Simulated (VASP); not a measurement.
# Sc3Ge (Pm-3m) in VASP: single point with PBE

Aim: the single point of Sc3Ge with PBE.

Everything below comes from runs of VASP 6.6.1. Logs are shortened: lines on timing, memory, paths and dates and some standing lists are left out, and cuts for length are marked.

### 1 The cell of the first run

Symmetry: Pm-3m, No. 221, cubic system. The conventional cell has a = 4.470 Å, b = 4.470 Å, c = 4.470 Å, α = 90.00°, β = 90.00°, γ = 90.00°. Within 4.2 Å of Ge (site symmetry m-3m) lie 12 Sc at 3.16 Å. Sc (site symmetry 4/mmm) has 4 Ge at 3.16 Å and 8 Sc at 3.16 Å within 4.2 Å.

### 2 Single point, PBE, collinear spin

Input file INCAR:

```
PREC = Accurate
ENCUT = 500
EDIFF = 1E-6
ISMEAR = 1
SIGMA = 0.15
LREAL = False
LASPH = True
NELM = 200
ALGO = Normal
ISIF = 2
LWAVE = False
LCHARG = False
ISPIN = 2
MAGMOM = 0 0.5 0.5 -0.5
LORBIT = 11
LMAXMIX = 4
GGA = PE
NBANDS = 36
GGA_COMPAT = False
```

Input file KPOINTS:

```
Automatic mesh
0
Gamma
  3 3 3
```

Input file POSCAR:

```
Sc3Ge
1.0
    4.4699930000      0.0000000000      0.0000000000
    0.0000000000      4.4699930000      0.0000000000
    0.0000000000      0.0000000000      4.4699930000
Ge Sc
1 3
Direct
    0.0000000000      0.0000000000      0.0000000000
    0.5000000000      0.5000000000      0.0000000000
    0.5000000000      0.0000000000      0.5000000000
    0.0000000000      0.5000000000      0.5000000000
```

Potentials or basis: VASP PAW PBE potentials, release 64 (Ge_d, Sc_sv).

The run is started by

```console
> cat potpaw_PBE.64/Ge_d/POTCAR potpaw_PBE.64/Sc_sv/POTCAR > POTCAR
> mpirun -np 1 vasp_std > vasp.out
```

OUTCAR:

```text
PREC = Accurate
   ENCUT = 500
   EDIFF = 1E-6
   ISMEAR = 1
   LREAL = False
   LASPH = True
   NELM = 200
   ISIF = 2
   ISPIN = 2
   LORBIT = 11
   GGA = PE

 ion  position               nearest neighbor table
   1  0.000  0.000  0.000-   2 3.16   3 3.16   4 3.16   3 3.16   4 3.16   2 3.16   4 3.16   4 3.16
                             2 3.16   3 3.16   3 3.16   2 3.16
   2  0.500  0.500  0.000-   1 3.16   3 3.16   4 3.16   3 3.16   4 3.16   1 3.16   3 3.16   3 3.16
                             1 3.16   4 3.16   4 3.16   1 3.16
   3  0.500  0.000  0.500-   1 3.16   2 3.16   4 3.16   1 3.16   2 3.16   2 3.16   4 3.16   2 3.16
                             1 3.16   4 3.16   1 3.16   4 3.16
   4  0.000  0.500  0.500-   1 3.16   2 3.16   3 3.16   1 3.16   2 3.16   1 3.16   3 3.16   1 3.16
                             2 3.16   3 3.16   2 3.16   3 3.16

  LATTYP: Found a simple cubic cell.
 ALAT       =     4.4699930000

  Lattice vectors:

 A1 = (   4.4699930000,   0.0000000000,   0.0000000000)
 A2 = (   0.0000000000,   4.4699930000,   0.0000000000)
 A3 = (   0.0000000000,   0.0000000000,   4.4699930000)

Analysis of symmetry for initial positions (statically):
=====================================================================
 Subroutine PRICEL returns:
 Original cell was already a primitive cell.

 Routine SETGRP: Setting up the symmetry group for a
 simple cubic supercell.

 Subroutine GETGRP returns: Found 48 space group operations
 (whereof 48 operations were pure point group operations)
 out of a pool of 48 trial point group operations.

The static configuration has the point symmetry O_h .

Analysis of symmetry for dynamics (positions and initial velocities):
=====================================================================
 Subroutine PRICEL returns:
 Original cell was already a primitive cell.

 Routine SETGRP: Setting up the symmetry group for a
 simple cubic supercell.

 Subroutine GETGRP returns: Found 48 space group operations
 (whereof 48 operations were pure point group operations)
 out of a pool of 48 trial point group operations.

The dynamic configuration has the point symmetry O_h .

Analysis of structural, dynamic, and magnetic symmetry:
=====================================================================
 Subroutine PRICEL returns:
 Original cell was already a primitive cell.

 Routine SETGRP: Setting up the symmetry group for a
 simple cubic supercell.

 Subroutine GETGRP returns: Found 16 space group operations
 (whereof 16 operations were pure point group operations)
 out of a pool of 48 trial point group operations.

The overall configuration has the point symmetry D_4h.

 Subroutine INISYM returns: Found 16 space group operations
 (whereof 16 operations are pure point group operations),
 and found     1 'primitive' translations

----------------------------------------------------------------------------------------

                                     Primitive cell

  volume of cell :      89.3142

  direct lattice vectors                    reciprocal lattice vectors
     4.469993000  0.000000000  0.000000000     0.223713997  0.000000000  0.000000000
     0.000000000  4.469993000  0.000000000     0.000000000  0.223713997  0.000000000
     0.000000000  0.000000000  4.469993000     0.000000000  0.000000000  0.223713997

  length of vectors
     4.469993000  4.469993000  4.469993000     0.223713997  0.223713997  0.223713997

  position of ions in fractional coordinates (direct lattice)
     0.000000000  0.000000000  0.000000000
     0.500000000  0.500000000  0.000000000
     0.500000000  0.000000000  0.500000000
     0.000000000  0.500000000  0.500000000

  ion indices of the primitive-cell ions
   primitive index   ion index
                 1           1
                 2           2
                 3           3
                 4           4

----------------------------------------------------------------------------------------

 KPOINTS: Automatic mesh

Automatic generation of k-mesh.
 Grid dimensions read from file:
 generate k-points for:    3    3    3

 Generating k-lattice:

  Cartesian coordinates                     Fractional coordinates (reciprocal lattice)
     0.074571332  0.000000000  0.000000000     0.333333333  0.000000000  0.000000000
     0.000000000  0.074571332  0.000000000     0.000000000  0.333333333  0.000000000
     0.000000000  0.000000000  0.074571332     0.000000000  0.000000000  0.333333333

  Length of vectors
     0.074571332  0.074571332  0.074571332

  Shift w.r.t. Gamma in fractional coordinates (k-lattice)
     0.000000000  0.000000000  0.000000000

 Subroutine IBZKPT returns following result:
 ===========================================

 Found      6 irreducible k-points:

 Following reciprocal coordinates:
            Coordinates               Weight
  0.000000  0.000000  0.000000      1.000000
  0.333333  0.000000  0.000000      2.000000
  0.000000  0.333333  0.000000      4.000000
  0.333333  0.333333  0.000000      8.000000
  0.000000  0.333333  0.333333      4.000000
  0.333333  0.333333  0.333333      8.000000
   k-points           NKPTS =      6   k-points in BZ     NKDIM =      6   number of bands    NBANDS=     36
   number of dos      NEDOS =    301   number of ions     NIONS =      4
   total plane-waves  NPLWV =  46656
   dimension x,y,z NGX =    36 NGY =   36 NGZ =   36
   dimension x,y,z NGXF=    72 NGYF=   72 NGZF=   72
   ions per type =               1   3
   NGX,Y,Z   is equivalent  to a cutoff of  13.39, 13.39, 13.39 a.u.
   NGXF,Y,Z  is equivalent  to a cutoff of  26.78, 26.78, 26.78 a.u.
 SYSTEM =  unknown system
   PREC   = accura    normal or accurate (medium, high low for compatibility)
   ISTART =      0    job   : 0-new  1-cont  2-samecut
   ICHARG =      2    charge: 1-file 2-atom 10-const
   ISPIN  =      2    spin polarized calculation?
   LNONCOLLINEAR =      F non collinear calculations
   LSORBIT =      F    spin-orbit coupling
   LASPH  =      T    aspherical Exc in radial PAW
   ENCUT  =  500.0 eV  36.75 Ry    6.06 a.u.   8.15  8.15  8.15*2*pi/ulx,y,z
   NELM   =    200;   NELMIN=  2; NELMDL= -5     # of ELM steps
   EDIFF  = 0.1E-05   stopping-criterion for ELM
   LREAL  =      F    real-space projection
   EDIFFG = 0.1E-04   stopping-criterion for IOM
   NSW    =      0    number of steps for IOM
   IBRION =     -1    ionic relax: 0-MD 1-quasi-New 2-CG
   NFREE  =      0    steps in history (QN), initial steepest desc. (CG)
   ISIF   =      2    stress and relaxation
   ISYM   =      2    0-nonsym 1-usesym 2-fastsym
   POTIM  = 0.5000    time-step for ionic-motion
   TEBEG  =    0.0;   TEEND  =   0.0 temperature during run
   PSTRESS=    0.0 pullay stress
   NELECT =      47.0000    total number of electrons
   NUPDOWN=      -1.0000    fix difference up-down
   EMIN   =  10.00;   EMAX   =-10.00  energy-range for DOS
   EFERMI =   0.00;   METHOD = LEGACY
   ISMEAR =     1;   SIGMA  =   0.15  broadening in eV -4-tet -1-fermi 0-gaus
   EFERMI_NEDOS =   21; number of points for ismear=-14 and -15
   IALGO  =     38    algorithm
   IMIX   =      4    mixing-type and parameters
     AMIX     =   0.40;   BMIX     =  1.00
     AMIX_MAG =   1.60;   BMIX_MAG =  1.00
  volume/ion in A,a.u.               =      22.33       150.68
  Fermi-wavevector in a.u.,A,eV,Ry     =   1.321703  2.497657 23.768008  1.746899
  Thomas-Fermi vector in A             =   2.451438
   LORBIT       =     11    0 simple, 1 ext, 2 COOP (PROOUT), +10 PAW based schemes
   GGA     = PE    functional components
   LHFCALC =     F    Hartree Fock is set to
   AEXX    =    0.0000 exact exchange contribution
   IVDW    =     0    specifies the selected vdW correction
   LEPSILON=     F    determine dielectric tensor
   LRPA    =     F    only Hartree local field effects (RPA)
 spin polarized calculation
 Methfessel and Paxton  Order N= 1 SIGMA  =   0.15
  energy-cutoff  :      500.00
  volume of cell :       89.31
 maximum number of plane-waves:      2301
 NGX is ok and might be reduce to    36

 number of electron      46.9999989 magnetization       0.0324152

 Free energy of the ion-electron system (eV)
  ---------------------------------------------------
  ext. energy  EPLUGINS =         0.00000000
  ---------------------------------------------------
  free energy    TOTEN  =       -24.80461937 eV

  energy without entropy =      -24.80293438  energy(sigma->0) =      -24.80405771

 E-fermi :   4.6210     XC(G=0): -10.3114

 val. band max:        4.5917113450   @ k =   0.0000   0.3333   0.3333
 cond. band min:       4.7582452767   @ k =   0.3333   0.3333   0.0000
 fundamental gap:      0.1665339317
 Fermi energy:         4.6210268348

 spin component 1

 k-point     1 :       0.0000    0.0000    0.0000
  band No.  band energies     occupation
      1     -44.9817      1.00000
      2     -44.8939      1.00000
      3     -44.8938      1.00000
      4     -23.7613      1.00000
      5     -23.7613      1.00000
      6     -23.7612      1.00000
[... 27 lines left out ...]
     34       8.5157      0.00000
     35       8.7828      0.00000

 k-point     2 :       0.3333    0.0000    0.0000
  band No.  band energies     occupation
      1     -44.9631      1.00000
      2     -44.9122      1.00000
      3     -44.8937      1.00000
      4     -23.7149      1.00000
      5     -23.7149      1.00000
      6     -23.6820      1.00000
[... 27 lines left out ...]
     34       8.0240      0.00000
     35       8.4225      0.00000
[... 112 lines left out ...]
     34       7.8763      0.00000
     35       7.8852      0.00000

 k-point     6 :       0.3333    0.3333    0.3333
  band No.  band energies     occupation
      1     -44.9373      1.00000
      2     -44.9154      1.00000
      3     -44.9153      1.00000
      4     -23.8178      1.00000
      5     -23.6942      1.00000
      6     -23.6941      1.00000
[... 27 lines left out ...]
     34       7.6879      0.00000
     35       8.2567      0.00000
 Fermi energy:         4.6210268348

 spin component 2

 k-point     1 :       0.0000    0.0000    0.0000
  band No.  band energies     occupation
      1     -44.9761      1.00000
      2     -44.8883      1.00000
      3     -44.8883      1.00000
      4     -23.7553      1.00000
      5     -23.7552      1.00000
      6     -23.7552      1.00000
[... 27 lines left out ...]
     34       8.5229      0.00000
     35       8.7915      0.00000

 k-point     2 :       0.3333    0.0000    0.0000
  band No.  band energies     occupation
      1     -44.9575      1.00000
      2     -44.9067      1.00000
      3     -44.8880      1.00000
      4     -23.7088      1.00000
      5     -23.7088      1.00000
      6     -23.6761      1.00000
[... 27 lines left out ...]
     34       8.0288      0.00000
     35       8.4268      0.00000
[... 112 lines left out ...]
     34       7.8845      0.00000
     35       7.8942      0.00000

 k-point     6 :       0.3333    0.3333    0.3333
  band No.  band energies     occupation
      1     -44.9318      1.00000
      2     -44.9098      1.00000
      3     -44.9098      1.00000
      4     -23.8113      1.00000
      5     -23.6886      1.00000
      6     -23.6886      1.00000
[... 27 lines left out ...]
     34       7.6936      0.00000
     35       8.2634      0.00000
 [bands above 35 left out]

------------------------ aborting loop because EDIFF is reached ----------------------------------------

  FORCE on cell =-STRESS in cart. coord.  units (eV):
  Direction    XX          YY          ZZ          XY          YZ          ZX
  --------------------------------------------------------------------------------------
  -------------------------------------------------------------------------------------
  Total       -2.8744409     -2.8749085     -2.8749085     -0.0000000     -0.0000000      0.0000000
  in kB      -51.5636245    -51.5720120    -51.5720120     -0.0000000     -0.0000000      0.0000000
  external PRESSURE =     -51.5692162 kB  Pullay stress =       0.0000000 kB

 VOLUME and BASIS-vectors are now :
 -----------------------------------------------------------------------------
  energy-cutoff  :      500.00
  volume of cell :       89.31
      direct lattice vectors                 reciprocal lattice vectors
     4.469993000  0.000000000  0.000000000     0.223713997  0.000000000  0.000000000
     0.000000000  4.469993000  0.000000000     0.000000000  0.223713997  0.000000000
     0.000000000  0.000000000  4.469993000     0.000000000  0.000000000  0.223713997

 POSITION                                       TOTAL-FORCE (eV/Angst)
 -----------------------------------------------------------------------------------
      0.00000      0.00000      0.00000         0.000000      0.000000      0.000000
      2.23500      2.23500      0.00000         0.000000      0.000000      0.000000
      2.23500      0.00000      2.23500         0.000000      0.000000      0.000000
      0.00000      2.23500      2.23500         0.000000      0.000000      0.000000
 -----------------------------------------------------------------------------------
    total drift:                                0.000000      0.000000      0.000000

  FREE ENERGIE OF THE ION-ELECTRON SYSTEM (eV)
  ---------------------------------------------------
  free  energy   TOTEN  =       -24.8046193750 eV

  energy  without entropy=      -24.8029343764  energy(sigma->0) =      -24.80405771

 total charge

# of ion       s       p       d       tot
------------------------------------------
    1        1.089   1.172   9.990  12.252
    2        2.247   6.090   1.063   9.401
    3        2.247   6.090   1.063   9.401
    4        2.247   6.090   1.063   9.401
--------------------------------------------------
tot          7.831  19.444  13.179  40.454

 magnetization (x)

# of ion       s       p       d       tot
------------------------------------------
    1       -0.000  -0.001   0.000  -0.000
    2        0.000   0.000   0.007   0.008
    3        0.000   0.000   0.007   0.008
    4        0.000   0.000   0.007   0.007
--------------------------------------------------
tot          0.001   0.000   0.021   0.022
```

It took 87 s on 1 thread of Intel Xeon (Emerald Rapids), shared host; peak memory 0.25 GiB.

What came out:

- Free energy: -24.8046 eV
- Pressure: -5.2 GPa
- Net moment: 0.03 μB per cell
- Valence electrons inside the program's atomic spheres: Ge 12.25; Sc 9.40

Caveat: the k points lie up to 0.47 Å⁻¹ apart.
